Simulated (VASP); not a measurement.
# B2Pd (Fm-3m) in VASP: notebook

B2Pd is run at these levels: PBE; tasks: single point, relaxation of cell and atoms.

All numbers are computed with VASP 6.6.1; they aren't measurements. Logs are shortened: lines on timing, memory, paths and dates and some standing lists are left out, and cuts for length are marked.

## Step 1: The cell of the first run

It takes space group Fm-3m (No. 225, cubic). The conventional cell has a = 5.044 Å, b = 5.044 Å, c = 5.044 Å, α = 90.00°, β = 90.00°, γ = 90.00°. B (site symmetry -43m) has 4 Pd at 2.18 Å and 6 B at 2.52 Å within 2.9 Å. Within 2.9 Å of Pd (site symmetry m-3m) lie 8 B at 2.18 Å.

## Step 2: Single point, PBE

INCAR reads:

```
SYSTEM = B2Pd
ALGO     = Normal         ! electronic algorithm
EDIFF    = 1E-6           ! SCF threshold, eV
ENCUT    = 500            ! plane-wave cutoff, eV
GGA      = PE             ! functional
GGA_COMPAT= .FALSE.      
ISIF     = 2              ! what is computed and relaxed
ISMEAR   = 0              ! smearing method
LASPH    = .TRUE.         ! aspherical terms in the spheres
LCHARG   = .TRUE.         ! write CHGCAR
LELF     = .TRUE.         ! ELF
LREAL    = .FALSE.        ! projectors in reciprocal space
LVHAR    = .TRUE.       
LWAVE    = .FALSE.        ! write WAVECAR
NBANDS   = 15             ! bands
NELM     = 120            ! most SCF steps
PREC     = Accurate       ! precision mode
SIGMA    = 0.1            ! smearing width, eV
```

KPOINTS reads:

```
k-points
0
G
  6 6 6
  0 0 0
```

POSCAR reads:

```
B2Pd
1.0
    0.0000000000      2.5220934547      2.5220934547
    2.5220934547      0.0000000000      2.5220934547
    2.5220934547      2.5220934547      0.0000000000
B Pd
2 1
Direct
    0.2500000000      0.2500000000      0.2500000000
    0.7500000000      0.7500000000      0.7500000000
    0.0000000000      0.0000000000      0.0000000000
```

Potentials or basis: VASP PAW PBE potentials, release 64 (B, Pd).

Run with:

```console
cat potpaw_PBE.64/B/POTCAR potpaw_PBE.64/Pd/POTCAR > POTCAR
mpirun -np 1 vasp_std > vasp.out
```

OUTCAR:

```text
SYSTEM = B2Pd
   EDIFF = 1E-6
   ENCUT = 500
   GGA = PE
   ISIF = 2
   ISMEAR = 0
   LASPH = .TRUE.
   LREAL = .FALSE.
   NELM = 120
   PREC = Accurate

 ion  position               nearest neighbor table
   1  0.250  0.250  0.250-   3 2.18   3 2.18   3 2.18   3 2.18
   2  0.750  0.750  0.750-   3 2.18   3 2.18   3 2.18   3 2.18
   3  0.000  0.000  0.000-   2 2.18   2 2.18   2 2.18   1 2.18   2 2.18   1 2.18   1 2.18   1 2.18

  LATTYP: Found a face centered cubic cell.
 ALAT       =     5.0441869094

  Lattice vectors:

 A1 = (   0.0000000000,   2.5220934547,   2.5220934547)
 A2 = (   2.5220934547,   0.0000000000,   2.5220934547)
 A3 = (   2.5220934547,   2.5220934547,   0.0000000000)

Analysis of symmetry for initial positions (statically):
=====================================================================
 Subroutine PRICEL returns:
 Original cell was already a primitive cell.

 Routine SETGRP: Setting up the symmetry group for a
 face centered cubic supercell.

 Subroutine GETGRP returns: Found 48 space group operations
 (whereof 48 operations were pure point group operations)
 out of a pool of 48 trial point group operations.

The static configuration has the point symmetry O_h .

Analysis of symmetry for dynamics (positions and initial velocities):
=====================================================================
 Subroutine PRICEL returns:
 Original cell was already a primitive cell.

 Routine SETGRP: Setting up the symmetry group for a
 face centered cubic supercell.

 Subroutine GETGRP returns: Found 48 space group operations
 (whereof 48 operations were pure point group operations)
 out of a pool of 48 trial point group operations.

The dynamic configuration has the point symmetry O_h .

 Subroutine INISYM returns: Found 48 space group operations
 (whereof 48 operations are pure point group operations),
 and found     1 'primitive' translations

----------------------------------------------------------------------------------------

                                     Primitive cell

  volume of cell :      32.0858

  direct lattice vectors                    reciprocal lattice vectors
     0.000000000  2.522093455  2.522093455    -0.198248007  0.198248007  0.198248007
     2.522093455  0.000000000  2.522093455     0.198248007 -0.198248007  0.198248007
     2.522093455  2.522093455  0.000000000     0.198248007  0.198248007 -0.198248007

  length of vectors
     3.566778769  3.566778769  3.566778769     0.343375620  0.343375620  0.343375620

  position of ions in fractional coordinates (direct lattice)
     0.250000000  0.250000000  0.250000000
     0.750000000  0.750000000  0.750000000
     0.000000000  0.000000000  0.000000000

  ion indices of the primitive-cell ions
   primitive index   ion index
                 1           1
                 2           2
                 3           3

----------------------------------------------------------------------------------------

 KPOINTS: k-points

Automatic generation of k-mesh.
 Grid dimensions read from file:
 generate k-points for:    6    6    6

 Generating k-lattice:

  Cartesian coordinates                     Fractional coordinates (reciprocal lattice)
    -0.033041334  0.033041334  0.033041334     0.166666667  0.000000000  0.000000000
     0.033041334 -0.033041334  0.033041334     0.000000000  0.166666667  0.000000000
     0.033041334  0.033041334 -0.033041334     0.000000000  0.000000000  0.166666667

  Length of vectors
     0.057229270  0.057229270  0.057229270

  Shift w.r.t. Gamma in fractional coordinates (k-lattice)
     0.000000000  0.000000000  0.000000000

 Subroutine IBZKPT returns following result:
 ===========================================

 Found     16 irreducible k-points:

 Following reciprocal coordinates:
            Coordinates               Weight
  0.000000  0.000000  0.000000      1.000000
  0.166667  0.000000  0.000000      8.000000
  0.333333  0.000000  0.000000      8.000000
  0.500000  0.000000  0.000000      4.000000
  0.166667  0.166667  0.000000      6.000000
  0.333333  0.166667  0.000000     24.000000
[... 8 lines left out ...]
 -0.333333  0.333333  0.166667     24.000000
 -0.333333  0.500000  0.166667     12.000000
   k-points           NKPTS =     16   k-points in BZ     NKDIM =     16   number of bands    NBANDS=     15
   number of dos      NEDOS =    301   number of ions     NIONS =      3
   total plane-waves  NPLWV =  21952
   dimension x,y,z NGX =    28 NGY =   28 NGZ =   28
   dimension x,y,z NGXF=    56 NGYF=   56 NGZF=   56
   ions per type =               2   1
   NGX,Y,Z   is equivalent  to a cutoff of  13.05, 13.05, 13.05 a.u.
   NGXF,Y,Z  is equivalent  to a cutoff of  26.10, 26.10, 26.10 a.u.
 SYSTEM =  B2Pd
   PREC   = accura    normal or accurate (medium, high low for compatibility)
   ISTART =      0    job   : 0-new  1-cont  2-samecut
   ICHARG =      2    charge: 1-file 2-atom 10-const
   ISPIN  =      1    spin polarized calculation?
   LNONCOLLINEAR =      F non collinear calculations
   LSORBIT =      F    spin-orbit coupling
   LASPH  =      T    aspherical Exc in radial PAW
   ENCUT  =  500.0 eV  36.75 Ry    6.06 a.u.   6.50  6.50  6.50*2*pi/ulx,y,z
   NELM   =    120;   NELMIN=  2; NELMDL= -5     # of ELM steps
   EDIFF  = 0.1E-05   stopping-criterion for ELM
   LREAL  =      F    real-space projection
   EDIFFG = 0.1E-04   stopping-criterion for IOM
   NSW    =      0    number of steps for IOM
   IBRION =     -1    ionic relax: 0-MD 1-quasi-New 2-CG
   NFREE  =      0    steps in history (QN), initial steepest desc. (CG)
   ISIF   =      2    stress and relaxation
   ISYM   =      2    0-nonsym 1-usesym 2-fastsym
   POTIM  = 0.5000    time-step for ionic-motion
   TEBEG  =    0.0;   TEEND  =   0.0 temperature during run
   PSTRESS=    0.0 pullay stress
   NELECT =      16.0000    total number of electrons
   NUPDOWN=      -1.0000    fix difference up-down
   EMIN   =  10.00;   EMAX   =-10.00  energy-range for DOS
   EFERMI =   0.00;   METHOD = LEGACY
   ISMEAR =     0;   SIGMA  =   0.10  broadening in eV -4-tet -1-fermi 0-gaus
   EFERMI_NEDOS =   21; number of points for ismear=-14 and -15
   IALGO  =     38    algorithm
   IMIX   =      4    mixing-type and parameters
     AMIX     =   0.40;   BMIX     =  1.00
     AMIX_MAG =   1.60;   BMIX_MAG =  1.00
  volume/ion in A,a.u.               =      10.70        72.18
  Fermi-wavevector in a.u.,A,eV,Ry     =   1.298206  2.453254 22.930431  1.685339
  Thomas-Fermi vector in A             =   2.429549
   LORBIT       =      0    0 simple, 1 ext, 2 COOP (PROOUT), +10 PAW based schemes
   GGA     = PE    functional components
   LHFCALC =     F    Hartree Fock is set to
   AEXX    =    0.0000 exact exchange contribution
   IVDW    =     0    specifies the selected vdW correction
   LEPSILON=     F    determine dielectric tensor
   LRPA    =     F    only Hartree local field effects (RPA)
 non-spin polarized calculation
 Gauss-broadening in eV      SIGMA  =   0.10
  energy-cutoff  :      500.00
  volume of cell :       32.09
 maximum number of plane-waves:       869
 NGX is ok and might be reduce to    28

 number of electron      16.0000000 magnetization

 Free energy of the ion-electron system (eV)
  ---------------------------------------------------
  ext. energy  EPLUGINS =         0.00000000
  ---------------------------------------------------
  free energy    TOTEN  =       -16.17362504 eV

  energy without entropy =      -16.16393354  energy(sigma->0) =      -16.16877929

 E-fermi :   7.8927     XC(G=0): -12.0219

 val. band max:        7.8032730108   @ k =   0.5000   0.1667   0.0000
 cond. band min:       7.8999896104   @ k =   0.5000   0.1667   0.0000
 fundamental gap:      0.0967165996
 Fermi energy:         7.8927458890

 k-point     1 :       0.0000    0.0000    0.0000
  band No.  band energies     occupation
      1      -4.1462      2.00000
      2       1.2159      2.00000
      3       1.2159      2.00000
      4       1.2159      2.00000
      5       3.8432      2.00000
      6       3.8432      2.00000
      7       8.5532      0.00000
      8      12.4417      0.00000
      9      12.4417      0.00000
     10      12.4417      0.00000
     11      12.8842      0.00000
     12      12.8842      0.00000
     13      12.8842      0.00000
     14      17.1526      0.00000
     15      17.1526      0.00000

 k-point     2 :       0.1667    0.0000    0.0000
  band No.  band energies     occupation
      1      -3.6932      2.00000
      2       0.9019      2.00000
      3       1.4227      2.00000
      4       1.4227      2.00000
      5       3.7518      2.00000
      6       3.7518      2.00000
      7       8.8998      0.00000
      8      10.2803      0.00000
      9      11.3800      0.00000
     10      11.3800      0.00000
     11      12.7751      0.00000
     12      12.9600      0.00000
     13      12.9600      0.00000
     14      18.2800      0.00000
     15      18.4521      0.00000

 k-point     3 :       0.3333    0.0000    0.0000
  band No.  band energies     occupation
      1      -2.5081      2.00000
      2       0.3643      2.00000
      3       1.7725      2.00000
      4       1.7725      2.00000
      5       3.8244      2.00000
      6       3.8244      2.00000
      7       6.2199      2.00000
      8       9.5422      0.00000
      9       9.5422      0.00000
     10      10.5680      0.00000
     11      12.9486      0.00000
     12      13.0872      0.00000
     13      13.0872      0.00000
     14      19.3263      0.00000
     15      21.3057      0.00000

 k-point     4 :       0.5000    0.0000    0.0000
  band No.  band energies     occupation
      1      -1.6046      2.00000
      2       0.0977      2.00000
      3       1.8742      2.00000
      4       1.8742      2.00000
      5       4.0967      2.00000
      6       4.0967      2.00000
      7       4.5407      2.00000
      8       8.5774      0.00000
      9       8.5774      0.00000
     10      10.7797      0.00000
     11      13.1409      0.00000
     12      13.1409      0.00000
     13      13.5196      0.00000
     14      19.7629      0.00000
     15      23.5387      0.00000
[... 163 lines left out ...]
 k-point    14 :       0.5000    0.3333    0.1667
  band No.  band energies     occupation
      1      -1.4228      2.00000
      2       0.1853      2.00000
      3       1.7018      2.00000
      4       2.5763      2.00000
      5       3.0927      2.00000
      6       4.1563      2.00000
      7       5.6260      2.00000
      8       6.4035      2.00000
      9       8.2146      0.00001
     10      11.5391      0.00000
     11      13.1033      0.00000
     12      13.8355      0.00000
     13      15.3825      0.00000
     14      17.5286      0.00000
     15      22.4597      0.00000

 k-point    15 :      -0.3333    0.3333    0.1667
  band No.  band energies     occupation
      1      -0.4985      2.00000
      2       0.1184      2.00000
      3       1.5404      2.00000
      4       2.6983      2.00000
      5       3.1540      2.00000
      6       4.3337      2.00000
      7       4.3455      2.00000
      8       6.0743      2.00000
      9       7.3767      2.00000
     10      12.1302      0.00000
     11      12.8765      0.00000
     12      14.1242      0.00000
     13      15.8841      0.00000
     14      18.8964      0.00000
     15      20.1935      0.00000

 k-point    16 :      -0.3333    0.5000    0.1667
  band No.  band energies     occupation
      1       0.0134      2.00000
      2       0.2823      2.00000
      3       1.0234      2.00000
      4       2.9172      2.00000
      5       3.5091      2.00000
      6       4.0362      2.00000
      7       4.8932      2.00000
      8       4.9377      2.00000
      9       6.7562      2.00000
     10      11.8016      0.00000
     11      13.9966      0.00000
     12      14.5203      0.00000
     13      16.4171      0.00000
     14      17.0675      0.00000
     15      21.4136      0.00000

------------------------ aborting loop because EDIFF is reached ----------------------------------------

  FORCE on cell =-STRESS in cart. coord.  units (eV):
  Direction    XX          YY          ZZ          XY          YZ          ZX
  --------------------------------------------------------------------------------------
  -------------------------------------------------------------------------------------
  Total        0.0041754      0.0041754      0.0041754     -0.0000000     -0.0000000      0.0000000
  in kB        0.2084939      0.2084939      0.2084939     -0.0000000     -0.0000000      0.0000000
  external PRESSURE =       0.2084939 kB  Pullay stress =       0.0000000 kB

 VOLUME and BASIS-vectors are now :
 -----------------------------------------------------------------------------
  energy-cutoff  :      500.00
  volume of cell :       32.09
      direct lattice vectors                 reciprocal lattice vectors
     0.000000000  2.522093455  2.522093455    -0.198248007  0.198248007  0.198248007
     2.522093455  0.000000000  2.522093455     0.198248007 -0.198248007  0.198248007
     2.522093455  2.522093455  0.000000000     0.198248007  0.198248007 -0.198248007

 POSITION                                       TOTAL-FORCE (eV/Angst)
 -----------------------------------------------------------------------------------
      1.26105      1.26105      1.26105         0.000000      0.000000      0.000000
      3.78314      3.78314      3.78314        -0.000000     -0.000000     -0.000000
      0.00000      0.00000      0.00000        -0.000000     -0.000000     -0.000000
 -----------------------------------------------------------------------------------
    total drift:                               -0.000000     -0.000000      0.000000

  FREE ENERGIE OF THE ION-ELECTRON SYSTEM (eV)
  ---------------------------------------------------
  free  energy   TOTEN  =       -16.1736250405 eV

  energy  without entropy=      -16.1639335394  energy(sigma->0) =      -16.16877929
```

Wall time 16 s (1 thread of Intel Xeon 8481C, shared host); peak memory 0.15 GiB.

Results:

| Quantity | Value |
| --- | --- |
| Free energy | -16.1736 eV |
| Pressure | 0.0 GPa |
| Band gap on the k mesh | zero (bands 8 and 9 overlap by 6.75 eV) |

Levels at points of the mesh, in eV from the Fermi level:
| k point | band 5 | band 6 | band 7 | band 8 | band 9 | band 10 | band 11 | band 12 |
| --- | --- | --- | --- | --- | --- | --- | --- | --- |
| (0.00, 0.00, 0.00) | -4.05 | -4.05 | 0.66 | 4.55 | 4.55 | 4.55 | 4.99 | 4.99 |
| (0.50, 0.00, 0.00) | -3.80 | -3.80 | -3.35 | 0.68 | 0.68 | 2.89 | 5.25 | 5.25 |
| (0.50, 0.50, 0.00) | -4.39 | -3.54 | -2.66 | -2.66 | -2.20 | 3.15 | 7.11 | 7.62 |

## Step 3: Relaxation of cell and atoms, PBE

INCAR reads:

```
ALGO = Normal
EDIFF = 1E-7
EDIFFG = -0.01
ENCUT = 500
GGA = PE
GGA_COMPAT = False
IBRION = 2
ISIF = 3
ISMEAR = 0
LASPH = True
LCHARG = False
LREAL = False
LWAVE = False
NELM = 120
NELMIN = 4
NSW = 100
PREC = Accurate
SIGMA = 0.1
```

KPOINTS reads:

```
k-points
0
Gamma
  16 16 16
```

POSCAR is that of step 2.

Potentials or basis: VASP PAW PBE potentials, release 64 (B, Pd).

Run with:

```console
cat potpaw_PBE.64/B/POTCAR potpaw_PBE.64/Pd/POTCAR > POTCAR
mpirun -np 1 vasp_std > vasp.out
```

Run time: 1.9 min. Hardware: 1 thread of Intel Xeon 8481C, shared host; peak memory 0.21 GiB.

It converged, with:

```
Free energy                           : -16.1765 eV
Relaxed volume                        : 10.70 Å³/atom
Relaxed cell                          : a = 3.568 Å, b = 3.568 Å, c = 3.568 Å, α = 60.00°, β = 60.00°, γ = 60.00°
Space group after relaxing (to 0.1 Å) : Fm-3m (No. 225)
Energy gained by relaxing             : 0.0 meV/atom
Ionic steps                           : 3
Pressure after relaxing               : 0.0 GPa
Band gap on the k mesh                : zero (bands 8 and 9 overlap by 6.73 eV)
```

Final structure:
```
B Pd
1.0
     0.00000    2.52278    2.52278
     2.52278    0.00000    2.52278
     2.52278    2.52278    0.00000
B Pd
2 1
Direct
  0.25000 0.25000 0.25000
  0.75000 0.75000 0.75000
  0.00000 0.00000 0.00000
```

Levels at points of the mesh, in eV from the Fermi level:
```csv
k point,band 4,band 5,band 6,band 7,band 8,band 9,band 10,band 11,band 12
"(0.00, 0.00, 0.00)",-6.69,-4.06,-4.06,0.62,4.51,4.51,4.51,4.96,4.96
"(0.50, 0.00, 0.00)",-6.03,-3.80,-3.80,-3.37,0.65,0.65,2.85,5.22,5.22
"(0.50, 0.50, 0.00)",-4.40,-4.40,-3.54,-2.69,-2.69,-2.22,3.13,7.07,7.59
```

The gap in the log of VASP goes by the Fermi energy; the results here count the filled bands.